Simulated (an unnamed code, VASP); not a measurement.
# Two plane-wave programs on GaSb

```
Ga Sb
1.0
     0.00000    3.02530    3.02530
     3.02530    0.00000    3.02530
     3.02530    3.02530    0.00000
Ga Sb
1 1
Direct
  0.00000 0.00000 0.00000
  0.25000 0.25000 0.25000
```

Alike in both runs: functional LDA; k mesh 12 × 12 × 12; occupations fermi-dirac, width 0.15 eV; no spin polarisation.

The unnamed code relaxed the structure, and its values are those at the end. VASP's run is a single point on that final structure, the one shown.

```csv
,VASP,unnamed code
version,VASP 6.6.1,unnamed code
potentials or method,"VASP PAW LDA potentials, release 64 (Ga_d, Sb), cutoff 500 eV","scalar-relativistic, plane waves, PAW"
valence electrons in the cell,18,28
```

VASP gave:

| Quantity | Value |
| --- | --- |
| gap on the k mesh at the Fermi level (eV) | none |
| pressure (GPa) | 0.2 |

Task: What did the unnamed code give for the same quantities?

Result: gap on the k mesh at the Fermi level (eV): none; pressure (GPa): 0.0.

LDA's correlation is that of Perdew and Zunger in VASP and of Perdew and Wang (1992) in the unnamed code. A gap of «none» marks a metal or a gap that the smearing closes. VASP's potentials hold 18 valence electrons a cell and the unnamed code's 28, so a difference there can come from the potentials and not from the codes.

Spin-orbit coupling is off throughout.

Time and hardware:

- unnamed code: 6.6 s of wall time on 4 threads of an Intel Xeon Platinum 8559C (Emerald Rapids), started by `dft run input.yaml --threads 4 --pin off --max-ram 10240MiB --backend cpu --events-out ev --progress --plain --runs-dir out`.

Each time is that of a single run on a shared host, so it is rough. The unnamed code's time covers its whole relaxation, of 3 steps. The unnamed code was a development build. These times show the scale of the cost.
